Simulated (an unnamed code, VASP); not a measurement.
# Cs2AgBiBr6 in VASP and in the unnamed code

```
CELL_PARAMETERS angstrom
0.00000 5.61610 5.61610
5.61610 0.00000 5.61610
5.61610 5.61610 0.00000
ATOMIC_POSITIONS crystal
Cs 0.25000 0.25000 0.25000
Cs 0.75000 0.75000 0.75000
Ag 0.50000 0.50000 0.50000
Bi 0.00000 0.00000 0.00000
Br 0.25327 0.74673 0.25327
Br 0.25327 0.74673 0.74673
Br 0.74673 0.25327 0.74673
Br 0.74673 0.25327 0.25327
Br 0.25327 0.25327 0.74673
Br 0.74673 0.74673 0.25327
```

Alike in both runs: functional PBE; k mesh 5 × 5 × 5; occupations fermi-dirac, width 0.02 eV; no spin polarisation.

The unnamed code relaxed the structure, and its values are those at the end. VASP's run is a single point on that final structure, the one shown.

```csv
,VASP,unnamed code
version,VASP 6.6.1,unnamed code
potentials or method,"VASP PAW PBE potentials, release 64 (Cs_sv, Ag, Bi_d, Br)","plane-wave PAW, scalar-relativistic"
plane-wave cutoff (eV),520,420
valence electrons in the cell,86,94
```

```tsv
	VASP	unnamed code	unnamed code less VASP
gap on the k mesh at the Fermi level (eV)	1.45	1.45	-0.005
pressure (GPa)	1.6	1.6	0.00
```

VASP's potentials hold 86 valence electrons a cell and the unnamed code's 94, so a difference there can come from the potentials and not from the codes. The unnamed code's warnings: stress scf threshold loose.

Neither program's run includes spin-orbit coupling.

How long it took:

|  | VASP | unnamed code |
| --- | --- | --- |
| wall time | not given | 81 s |
| run on | 1 core | 1 thread |
| processor | Intel Xeon Platinum 8259CL (Skylake/Cascade Lake) | Arm Neoverse N1 |
| launch command | `mpirun -np 1 vasp_std > vasp.out` | `dft run input.yaml --threads 1 --pin off --max-ram 3072MiB --backend cpu --events-out ev --progress --plain --runs-dir out` |

Each time is that of a single run on a host shared with other jobs, which can slow it. The unnamed code's time covers its whole relaxation, of 4 steps. The unnamed code was a development build.
